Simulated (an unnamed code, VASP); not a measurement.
# Two plane-wave programs on CrN2

Contents of INCAR:

```
PREC = Accurate
ENCUT = 700
EDIFF = 1E-6
ISMEAR = -1
SIGMA = 0.05
LREAL = False
LASPH = True
NELM = 200
ALGO = Normal
ISIF = 2
LWAVE = False
LCHARG = False
ISPIN = 2
MAGMOM = 0.75 0.75 0 0 0 0
LORBIT = 11
NUPDOWN = 1.5
LMAXMIX = 4
GGA = PS
NBANDS = 37
GGA_COMPAT = False
```

The input KPOINTS:

```
regular mesh
0
Gamma
  6 5 8
```

Contents of POSCAR:

```
CrN2
1.0
    3.9017860000      0.0000000000      0.0000000000
    0.0000000000      4.8095120000      0.0000000000
    0.0000000000      0.0000000000      2.7841700000
Cr N
2 4
Direct
    0.0000000000      0.0000000000      0.0000000000
    0.5000000000      0.5000000000      0.5000000000
    0.8661700000      0.5887750000      0.0000000000
    0.1338300000      0.4112250000      0.0000000000
    0.3661700000      0.9112250000      0.5000000000
    0.6338300000      0.0887750000      0.5000000000
```

input.yaml

```yaml
crystal:
  lattice:
    - [3.901786, 0.0, 0.0]
    - [0.0, 4.809512, 0.0]
    - [0.0, 0.0, 2.78417]
  atoms:
    - { symbol: Cr, position: [0.0, 0.0, 0.0], spin: 0.75 }
    - { symbol: Cr, position: [0.5, 0.5, 0.5], spin: 0.75 }
    - { symbol: "N", position: [0.86617, 0.588775, 0.0] }
    - { symbol: "N", position: [0.13383, 0.411225, 0.0] }
    - { symbol: "N", position: [0.36617, 0.911225, 0.5] }
    - { symbol: "N", position: [0.63383, 0.088775, 0.5] }
hamiltonian:
  xc: pbesol
  pseudopotentials: { kind: paw }
magnetization:
  spin_polarized: true
  initial_magnetization: 1.5
  spin_locking: { lock_magnetization: hard }
kpoints:
  mp_grid: { grid: [6, 5, 8] }
scf:
  occupations: { method: fermi_dirac, width: 0.05 }
  lower_state_search: "off"
output:
  forces: true
  stress: true
  eigenvalues: true
  write_density: true
  write_potential: true
  elf: true
  volumetric_format: npy
```

Alike in both runs: task single point; functional PBEsol; k mesh 6 × 5 × 8; occupations fermi-dirac, width 0.05 eV; collinear spin; fixed moment 1.5 μB.

```csv
,VASP,unnamed code
version,VASP 6.6.1,unnamed code
potentials or method,"VASP PAW PBE potentials, release 64 (Cr_sv, N)",unnamed-code PAW
plane-wave cutoff (eV),700,420
valence electrons in the cell,48,48
```

|  | VASP | unnamed code | unnamed code less VASP |
| --- | --- | --- | --- |
| pressure (GPa) | -16.0 | -15.6 | +0.41 |
| traceless stress, the component that is largest in VASP (GPa) | 4.97 | 4.60 | -0.371 |
| rms of the force components (eV/Å) | 0.082 | 0.020 | -0.0614 |
| net moment per atom (μB) | 0.25 | 0.25 | 0.000 |
| size of the moment on the site where the two differ most (μB) | 0.77 | 0.72 | -0.055 |

VASP's potentials were made for PBE, not for PBEsol. Site moments also hang on the region over which each program counts them. Atom by atom the forces differ by 0.077 eV/Å (rms over components).

Cost of the runs:

- unnamed code: 13 s of wall time on 2 threads of an Arm Neoverse V1, started by `dft run input.yaml --threads 2 --pin off --max-ram 5632MiB --backend cpu --events-out ev --progress --plain --runs-dir out`.

Each run was timed once on a shared host, so it is rough. A time includes anything else that the run computed. The unnamed code was a development build.
